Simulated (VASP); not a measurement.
Runs of VASP 6.6.1 on AlCu (rocksalt type). The structure is that of space group Fm-3m (No. 225), or close to it. The cells are those of the table. 

| cell | gap on the mesh (eV) | pressure (GPa) |
| --- | --- | --- |
| a = 3.123 Å, angles 60.0°, 2 atoms | none | 65.4 |
| a = 3.485 Å, angles 60.0°, 2 atoms | none | 0.3 |
| a = 2.855 Å, angles 60.0°, 2 atoms | none | (a) |
| a = 3.414 Å, angles 60.0°, 2 atoms | none | 7.1 |

Alike in all rows: task single point; level LDA; potentials or basis VASP PAW LDA potentials, release 64 (Cu, Al); no spin polarisation; k mesh 14 × 14 × 14; cutoff (eV) 600; smearing fermi-dirac 0.08 eV.

Task: Fill in the values left out.

Result: (a) 210.8.

Caveats: the cell stands under pressure (at least some runs).

A gap of «none» marks levels without a gap at the run's occupations.

Run times: 4 timed runs behind this (LDA single point; inputs of 2 atoms) took 35 to 87 s of wall time each, on one MPI rank of various AMD EPYC and Intel Xeon processors. The hosts were shared with other jobs, which can slow a run.
